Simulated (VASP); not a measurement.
# Hf3N2 in VASP: notebook

Hf3N2 is run at these levels: PBEsol; tasks: single point.

Everything below comes from runs of VASP 6.6.1. Logs are shortened: lines on timing, memory, paths and dates and some standing lists are left out, and cuts for length are marked.

## 1. The cell of the first run

It takes space group C2/m (No. 12, monoclinic). The conventional cell has a = 5.595 Å, b = 3.129 Å, c = 7.798 Å, α = 90.00°, β = 104.27°, γ = 90.00°. Hf (site symmetry m) has 3 N at 2.23 to 2.26 Å and 12 Hf at 3.07 to 3.21 Å within 3.3 Å. Hf (site symmetry 2/m) has 6 N at 2.22 to 2.24 Å within 2.9 Å. Within 2.9 Å of N (site symmetry m) lie 6 Hf at 2.22 to 2.26 Å.

## 2. Single point, PBEsol (biaxial strain in the a-b plane: -2.0 %)

The input, INCAR:

```
SYSTEM = Hf3N2
  PREC = Accurate
  ENCUT = 520
  EDIFF = 1E-6
  ISMEAR = 0
  SIGMA = 0.1
  LREAL = .False.
  LASPH = .True.
  NELM = 80
  ALGO = Normal
  ISIF = 2
  LWAVE = .False.
  LCHARG = .True.
  GGA = PS
  LELF = .True.
  LVHAR = .True.
  NBANDS = 28
```

The input, KPOINTS:

```
Automatic mesh
0
Gamma
  12 12 12
  0 0 0
```

The input, POSCAR:

```
Hf3N2
1.0
    1.5647411528      0.9034037258      7.5540247781
   -1.5647411528      0.9034037258      7.5540247781
    0.0000000000     -1.8940562811      7.5644590724
Hf N
3 2
Direct
    0.7789751363      0.7789751363      0.7789751363
    0.2210248637      0.2210248637      0.2210248637
    0.0000000000      0.0000000000      0.0000000000
    0.6111305274      0.6111305274      0.6111305274
    0.3888694726      0.3888694726      0.3888694726
```

Potentials or basis: VASP PAW PBE potentials, release 64 (Hf_pv, N).

The run is started by

```bash
cat potpaw_PBE.64/Hf_pv/POTCAR potpaw_PBE.64/N/POTCAR > POTCAR
mpirun -np 1 vasp_std > vasp.out
```

OUTCAR:

```text
SYSTEM = Hf3N2
   PREC = Accurate
   ENCUT = 520
   EDIFF = 1E-6
   ISMEAR = 0
   LREAL = .False.
   LASPH = .True.
   NELM = 80
   ISIF = 2
   GGA = PS

 ion  position               nearest neighbor table
   1  0.779  0.779  0.779-   5 2.23   5 2.23   5 2.26   2 3.07   2 3.07   2 3.08   3 3.13   3 3.13
                             3 3.17
   2  0.221  0.221  0.221-   4 2.23   4 2.23   4 2.26   1 3.07   1 3.07   1 3.08   3 3.13   3 3.13
                             3 3.17
   3  0.000  0.000  0.000-   4 2.22   4 2.22   5 2.22   5 2.22   4 2.24   5 2.24   2 3.13   1 3.13
                             2 3.13   1 3.13   2 3.17   1 3.17
   4  0.611  0.611  0.611-   3 2.22   3 2.22   2 2.23   2 2.23   3 2.24   2 2.26
   5  0.389  0.389  0.389-   3 2.22   3 2.22   1 2.23   1 2.23   3 2.24   1 2.26

  LATTYP: Found a base centered monoclinic cell.
 ALAT       =     5.5949589327
 B/A-ratio  =     0.5593396383
 C/A-ratio  =     1.3937510492
 COS(beta)  =    -0.2465071396

  Lattice vectors:

 A1 = (   1.5647411528,   2.7974600069,  -0.0104342943)
 A2 = (  -1.5647411528,   2.7974600069,  -0.0104342943)
 A3 = (   0.0000000000,  -1.8940562811,   7.5644590724)

Analysis of symmetry for initial positions (statically):
=====================================================================
 Subroutine PRICEL returns:
 Original cell was already a primitive cell.

 Routine SETGRP: Setting up the symmetry group for a
 base centered monoclinic supercell.

 Subroutine GETGRP returns: Found  4 space group operations
 (whereof  4 operations were pure point group operations)
 out of a pool of  4 trial point group operations.

The static configuration has the point symmetry C_2h.

Analysis of symmetry for dynamics (positions and initial velocities):
=====================================================================
 Subroutine PRICEL returns:
 Original cell was already a primitive cell.

 Routine SETGRP: Setting up the symmetry group for a
 base centered monoclinic supercell.

 Subroutine GETGRP returns: Found  4 space group operations
 (whereof  4 operations were pure point group operations)
 out of a pool of  4 trial point group operations.

The dynamic configuration has the point symmetry C_2h.

 Subroutine INISYM returns: Found  4 space group operations
 (whereof  4 operations are pure point group operations),
 and found     1 'primitive' translations

----------------------------------------------------------------------------------------

                                     Primitive cell

  volume of cell :      66.1620

  direct lattice vectors                    reciprocal lattice vectors
     1.564741153  0.903403726  7.554024778     0.319541669  0.178900646  0.044794729
    -1.564741153  0.903403726  7.554024778    -0.319541669  0.178900646  0.044794729
     0.000000000 -1.894056281  7.564459072     0.000000000 -0.357307746  0.042731280

  length of vectors
     7.767100071  7.767100071  7.797979883     0.368942932  0.368942932  0.359853842

  position of ions in fractional coordinates (direct lattice)
     0.778975136  0.778975136  0.778975136
     0.221024864  0.221024864  0.221024864
     0.000000000  0.000000000  0.000000000
     0.611130527  0.611130527  0.611130527
     0.388869473  0.388869473  0.388869473

  ion indices of the primitive-cell ions
   primitive index   ion index
                 1           1
                 2           2
                 3           3
                 4           4
                 5           5

----------------------------------------------------------------------------------------

 KPOINTS: Automatic mesh

Automatic generation of k-mesh.
 Grid dimensions read from file:
 generate k-points for:   12   12   12

 Generating k-lattice:

  Cartesian coordinates                     Fractional coordinates (reciprocal lattice)
     0.026628472  0.014908387  0.003732894     0.083333333  0.000000000  0.000000000
    -0.026628472  0.014908387  0.003732894     0.000000000  0.083333333  0.000000000
     0.000000000 -0.029775645  0.003560940     0.000000000  0.000000000  0.083333333

  Length of vectors
     0.030745244  0.030745244  0.029987820

  Shift w.r.t. Gamma in fractional coordinates (k-lattice)
     0.000000000  0.000000000  0.000000000

 Subroutine IBZKPT returns following result:
 ===========================================

 Found    476 irreducible k-points:

 Following reciprocal coordinates:
            Coordinates               Weight
  0.000000  0.000000  0.000000      1.000000
  0.083333 -0.000000  0.000000      4.000000
  0.166667 -0.000000  0.000000      4.000000
  0.250000 -0.000000  0.000000      4.000000
  0.333333 -0.000000 -0.000000      4.000000
  0.416667 -0.000000  0.000000      4.000000
[... 16 lines left out ...]
  0.500000  0.166667 -0.000000      4.000000
 -0.416667  0.166667 -0.000000      4.000000
 [... further k-points ...]
   k-points           NKPTS =    476   k-points in BZ     NKDIM =    476   number of bands    NBANDS=     28
   number of dos      NEDOS =    301   number of ions     NIONS =      5
   total plane-waves  NPLWV = 216000
   dimension x,y,z NGX =    60 NGY =   60 NGZ =   60
   dimension x,y,z NGXF=   120 NGYF=  120 NGZF=  120
   ions per type =               3   2
   NGX,Y,Z   is equivalent  to a cutoff of  12.84, 12.84, 12.79 a.u.
   NGXF,Y,Z  is equivalent  to a cutoff of  25.68, 25.68, 25.58 a.u.
 SYSTEM =  Hf3N2
   PREC   = accura    normal or accurate (medium, high low for compatibility)
   ISTART =      0    job   : 0-new  1-cont  2-samecut
   ICHARG =      2    charge: 1-file 2-atom 10-const
   ISPIN  =      1    spin polarized calculation?
   LNONCOLLINEAR =      F non collinear calculations
   LSORBIT =      F    spin-orbit coupling
   LASPH  =      T    aspherical Exc in radial PAW
   ENCUT  =  520.0 eV  38.22 Ry    6.18 a.u.  14.44 14.44 14.50*2*pi/ulx,y,z
   NELM   =     80;   NELMIN=  2; NELMDL= -5     # of ELM steps
   EDIFF  = 0.1E-05   stopping-criterion for ELM
   LREAL  =      F    real-space projection
   EDIFFG = 0.1E-04   stopping-criterion for IOM
   NSW    =      0    number of steps for IOM
   IBRION =     -1    ionic relax: 0-MD 1-quasi-New 2-CG
   NFREE  =      0    steps in history (QN), initial steepest desc. (CG)
   ISIF   =      2    stress and relaxation
   ISYM   =      2    0-nonsym 1-usesym 2-fastsym
   POTIM  = 0.5000    time-step for ionic-motion
   TEBEG  =    0.0;   TEEND  =   0.0 temperature during run
   PSTRESS=    0.0 pullay stress
   NELECT =      40.0000    total number of electrons
   NUPDOWN=      -1.0000    fix difference up-down
   EMIN   =  10.00;   EMAX   =-10.00  energy-range for DOS
   EFERMI =   0.00;   METHOD = LEGACY
   ISMEAR =     0;   SIGMA  =   0.10  broadening in eV -4-tet -1-fermi 0-gaus
   EFERMI_NEDOS =   21; number of points for ismear=-14 and -15
   IALGO  =     38    algorithm
   IMIX   =      4    mixing-type and parameters
     AMIX     =   0.40;   BMIX     =  1.00
     AMIX_MAG =   1.60;   BMIX_MAG =  1.00
  volume/ion in A,a.u.               =      13.23        89.30
  Fermi-wavevector in a.u.,A,eV,Ry     =   1.384284  2.615918 26.072074  1.916243
  Thomas-Fermi vector in A             =   2.508803
   LORBIT       =      0    0 simple, 1 ext, 2 COOP (PROOUT), +10 PAW based schemes
   GGA     = PS    functional components
   LHFCALC =     F    Hartree Fock is set to
   AEXX    =    0.0000 exact exchange contribution
   IVDW    =     0    specifies the selected vdW correction
   LEPSILON=     F    determine dielectric tensor
   LRPA    =     F    only Hartree local field effects (RPA)
 non-spin polarized calculation
 Gauss-broadening in eV      SIGMA  =   0.10
  energy-cutoff  :      520.00
  volume of cell :       66.16
 maximum number of plane-waves:      1806
 NGX is ok and might be reduce to    60
   NGX = 29   NGY = 29   NGZ = 29

 number of electron      40.0000003 magnetization

 Free energy of the ion-electron system (eV)
  ---------------------------------------------------
  ext. energy  EPLUGINS =         0.00000000
  ---------------------------------------------------
  free energy    TOTEN  =       -56.75303014 eV

  energy without entropy =      -56.74489585  energy(sigma->0) =      -56.74896300

 E-fermi :   6.8193     XC(G=0): -12.5880

 val. band max:        6.8179219736   @ k =  -0.4167   0.5000   0.2500
 cond. band min:       6.8248981501   @ k =  -0.0000  -0.0000   0.1667
 fundamental gap:      0.0069761764
 Fermi energy:         6.8193477833

 k-point     1 :       0.0000    0.0000    0.0000
  band No.  band energies     occupation
      1     -24.5507      2.00000
      2     -23.9689      2.00000
      3     -23.9353      2.00000
      4     -23.7736      2.00000
      5     -23.1316      2.00000
      6     -23.1205      2.00000
[... 20 lines left out ...]
     27       9.8210      0.00000
     28      10.7208      0.00000

 k-point     2 :       0.0833   -0.0000    0.0000
  band No.  band energies     occupation
      1     -24.5365      2.00000
      2     -24.0215      2.00000
      3     -23.9714      2.00000
      4     -23.7373      2.00000
      5     -23.1720      2.00000
      6     -23.1257      2.00000
[... 20 lines left out ...]
     27      10.0969      0.00000
     28      10.5440      0.00000

 k-point     3 :       0.1667   -0.0000    0.0000
  band No.  band energies     occupation
      1     -24.4976      2.00000
      2     -24.1884      2.00000
      3     -24.0087      2.00000
      4     -23.6749      2.00000
      5     -23.2836      2.00000
      6     -23.2081      2.00000
[... 20 lines left out ...]
     27      10.5273      0.00000
     28      11.2306      0.00000

 k-point     4 :       0.2500   -0.0000    0.0000
  band No.  band energies     occupation
      1     -24.4506      2.00000
      2     -24.3898      2.00000
      3     -24.0557      2.00000
      4     -23.6213      2.00000
      5     -23.4351      2.00000
      6     -23.3726      2.00000
[... 578 lines left out ...]
     27      12.0054      0.00000
     28      12.3115      0.00000

 k-point    23 :       0.5000    0.1667   -0.0000
  band No.  band energies     occupation
      1     -24.6659      2.00000
      2     -24.3243      2.00000
      3     -24.2650      2.00000
      4     -23.6953      2.00000
      5     -23.6615      2.00000
      6     -23.4340      2.00000
[... 20 lines left out ...]
     27      12.3322      0.00000
     28      12.8282      0.00000

 k-point    24 :      -0.4167    0.1667   -0.0000
  band No.  band energies     occupation
      1     -24.7179      2.00000
      2     -24.3131      2.00000
      3     -24.2761      2.00000
      4     -23.7376      2.00000
      5     -23.6912      2.00000
      6     -23.4057      2.00000
[... 20 lines left out ...]
     27      12.0513      0.00000
     28      12.9528      0.00000

 [... further k-points ...]
[... 5 lines left out ...]
  --------------------------------------------------------------------------------------
  -------------------------------------------------------------------------------------
  Total        3.9364775     -0.5182969      3.5465655      0.0000000      0.0414127      0.0000000
  in kB       95.3256742    -12.5510700     85.8835704      0.0000000      1.0028488      0.0000000
  external PRESSURE =      56.2193915 kB  Pullay stress =       0.0000000 kB

 VOLUME and BASIS-vectors are now :
 -----------------------------------------------------------------------------
  energy-cutoff  :      520.00
  volume of cell :       66.16
      direct lattice vectors                 reciprocal lattice vectors
     1.564741153  0.903403726  7.554024778     0.319541669  0.178900646  0.044794729
    -1.564741153  0.903403726  7.554024778    -0.319541669  0.178900646  0.044794729
     0.000000000 -1.894056281  7.564459072     0.000000000 -0.357307746  0.042731280

 POSITION                                       TOTAL-FORCE (eV/Angst)
 -----------------------------------------------------------------------------------
      0.00000     -0.06796     17.66132         0.000000      0.093718      0.007011
      0.00000     -0.01928      5.01119         0.000000     -0.093718     -0.007011
      0.00000      0.00000      0.00000        -0.000000     -0.000000      0.000000
      0.00000     -0.05332     13.85586         0.000000      0.024749     -0.074744
      0.00000     -0.03393      8.81665         0.000000     -0.024749      0.074744
 -----------------------------------------------------------------------------------
    total drift:                                0.000000      0.000000     -0.000000

  FREE ENERGIE OF THE ION-ELECTRON SYSTEM (eV)
  ---------------------------------------------------
  free  energy   TOTEN  =       -56.7530301438 eV

  energy  without entropy=      -56.7448958514  energy(sigma->0) =      -56.74896300
```

Wall time 2 h (1 thread of Intel Xeon 8259CL, shared host); peak memory 1 GiB.

What came out:

```yaml
Free_energy: -56.7530 eV
Pressure: 5.6 GPa
Largest_force: 0.094 eV/Å
Band_gap_on_the_k_mesh: zero (bands 20 and 21 overlap by 0.98 eV)
```

Forces in eV/Å, atoms in the order of the input:
```
Hf   0.000  0.094  0.007
Hf   0.000 -0.094 -0.007
Hf   0.000  0.000  0.000
N    0.000  0.025 -0.075
N    0.000 -0.025  0.075
```

Caveat: the cell differs from its parent crystal (biaxial strain in the a-b plane: -2.0 %); the stress differs along the axes, from -1 to 10 GPa; the PAW data sets were made with another functional, which shifts forces and pressure a little; spin-orbit coupling is left out, which moves the levels of the heavy elements.

## 3. Single point, PBEsol

This run uses another cell than the first one, of 13.61 Å³/atom.

The input, INCAR:

```
PREC = Accurate
ENCUT = 520
EDIFF = 1E-6
ISMEAR = 0
SIGMA = 0.1
LREAL = F
LASPH = T
NELM = 100
ALGO = Normal
ISIF = 2
LWAVE = F
LCHARG = T
GGA = PS
LELF = T
LVHAR = T
NBANDS = 28
```

The input, KPOINTS:

```
regular mesh
0
Gamma
  12 12 12
```

The input, POSCAR:

```
Hf3N2
1.0
    1.5966746477      0.9218405377      7.7081885213
   -1.5966746477      0.9218405377      7.7081885213
    0.0000000000     -1.8436810753      7.7081885213
Hf N
3 2
Direct
    0.7789751360      0.7789751360      0.7789751360
    0.2210248640      0.2210248640      0.2210248640
    0.0000000000      0.0000000000      0.0000000000
    0.6111305274      0.6111305274      0.6111305274
    0.3888694726      0.3888694726      0.3888694726
```

Potentials or basis: VASP PAW PBE potentials, release 64 (Hf_pv, N).

The run is started by

```bash
cat potpaw_PBE.64/Hf_pv/POTCAR potpaw_PBE.64/N/POTCAR > POTCAR
mpirun -np 1 vasp_std > vasp.out
```

Wall time 11 min (1 thread of Intel Xeon 6975P-C (Granite Rapids), shared host); peak memory 0.66 GiB.

Results (log left out):

```
Free energy            : -56.8234 eV
Pressure               : -1.4 GPa
Largest force          : 0.074 eV/Å
Band gap on the k mesh : zero (bands 20 and 21 overlap by 1.02 eV)
```

Forces on the atoms (eV/Å):
```
Hf   0.000  0.000 -0.074
Hf   0.000  0.000  0.074
Hf   0.000  0.000  0.000
N    0.000  0.000  0.028
N    0.000  0.000 -0.028
```

Stress tensor (GPa, compression positive):
```
-1.47  0.00  0.00
 0.00 -1.47  0.00
 0.00  0.00 -1.28
```

Levels at points of the mesh, in eV from the Fermi level:
```
           k point  band 16  band 17  band 18  band 19  band 20  band 21  band 22  band 23  band 24  band 25
(0.00, 0.00, 0.00)    -3.64    -3.64    -2.99     0.40     0.54     0.77     0.77     1.91     1.91     2.16
(0.50, 0.00, 0.00)    -4.73    -3.96    -2.47    -0.92    -0.44    -0.34     2.89     3.38     4.27     4.56
(0.50, 0.50, 0.00)    -4.69    -4.07    -3.01    -0.85    -0.19     0.59     1.93     3.31     4.16     4.44
(0.50, 0.50, 0.50)    -3.73    -3.73    -1.69    -0.88     0.46     0.46     1.45     1.62     2.83     2.83
```

Caveat: the PAW data sets were made with another functional, which shifts forces and pressure a little; spin-orbit coupling is left out, which moves the levels of the heavy elements.

## 4. Single point, PBEsol

This run uses another cell than the first one, of 13.61 Å³/atom.

The input, INCAR:

```
SYSTEM = Hf3N2
ALGO = Normal
EDIFF = 1E-6
ENCUT = 600
GGA = PS
GGA_COMPAT = .False.
ISIF = 2
ISMEAR = 0
LASPH = .True.
LCHARG = .False.
LREAL = .False.
LWAVE = .False.
NBANDS = 28
NELM = 120
PREC = Accurate
SIGMA = 0.15
```

The input, KPOINTS:

```
k-points
0
Gamma
  12 12 12
  0 0 0
```

The input, POSCAR:

```
Hf3N2
1.0
    1.5966746471      0.9218405373      7.7081885166
   -1.5966746471      0.9218405373      7.7081885166
    0.0000000000     -1.8436810746      7.7081885166
Hf N
3 2
Direct
    0.7789751359      0.7789751359      0.7789751359
    0.2210248641      0.2210248641      0.2210248641
    0.0000000000      0.0000000000      0.0000000000
    0.6111305274      0.6111305274      0.6111305274
    0.3888694726      0.3888694726      0.3888694726
```

The run is started by

```bash
cat potpaw_PBE.64/Hf_pv/POTCAR potpaw_PBE.64/N/POTCAR > POTCAR
mpirun -np 1 vasp_std > vasp.out
```

Run time: 56 min. Hardware: 1 thread of Oxide Virtual Turin-like, shared host; peak memory 0.72 GiB.

Results (log left out):

* Free energy: -56.8324 eV
* Pressure: -1.5 GPa
* Largest force: 0.082 eV/Å
* Band gap on the k mesh: zero (bands 20 and 21 overlap by 1.03 eV)

Forces in eV/Å, atoms in the order of the input:
```
Hf   0.000  0.000 -0.082
Hf   0.000  0.000  0.082
Hf   0.000  0.000  0.000
N    0.000  0.000  0.026
N    0.000  0.000 -0.026
```

Stress tensor (GPa, compression positive):
```
-1.55  0.00  0.00
 0.00 -1.55  0.00
 0.00  0.00 -1.37
```

Levels at points of the mesh, in eV from the Fermi level:
```csv
k point,band 16,band 17,band 18,band 19,band 20,band 21,band 22,band 23,band 24,band 25
"(0.00, 0.00, 0.00)",-3.65,-3.65,-3.00,0.40,0.53,0.76,0.76,1.91,1.91,2.15
"(0.50, 0.00, 0.00)",-4.73,-3.96,-2.47,-0.93,-0.44,-0.35,2.88,3.37,4.27,4.56
"(0.50, 0.50, 0.00)",-4.70,-4.08,-3.02,-0.86,-0.20,0.58,1.93,3.31,4.16,4.44
"(0.50, 0.50, 0.50)",-3.74,-3.74,-1.69,-0.88,0.46,0.46,1.45,1.61,2.82,2.82
```

Caveat: the PAW data sets were made with another functional, which shifts forces and pressure a little; spin-orbit coupling is left out, which moves the levels of the heavy elements.

## 5. Overview

| cell | cutoff (eV) | smearing | gap on the mesh (eV) | pressure (GPa) | largest force (eV/Å) |
| --- | --- | --- | --- | --- | --- |
| a = 7.767, b = 7.767, c = 7.798 Å, angles 23.8, 23.8, 23.2°, 5 atoms | 520 | gaussian 0.1 eV | none | 5.6 | 0.09 |
| a = 7.926 Å, angles 23.2°, 5 atoms | 520 | gaussian 0.1 eV | none | -1.4 | 0.07 |
| a = 7.926 Å, angles 23.2°, 5 atoms | 600 | gaussian 0.15 eV | none | -1.5 | 0.08 |

Alike in all rows: task single point; level PBEsol; potentials or basis VASP PAW PBE potentials, release 64 (Hf_pv, N); no spin polarisation; k mesh 12 × 12 × 12.

Caveats: the PAW data sets were made with another functional, which shifts forces and pressure a little; spin-orbit coupling is left out, which moves the levels of the heavy elements; the stress differs along the axes, from -1 to 10 GPa (at least some runs).

Absolute energies hang on the potentials; compare differences alone.
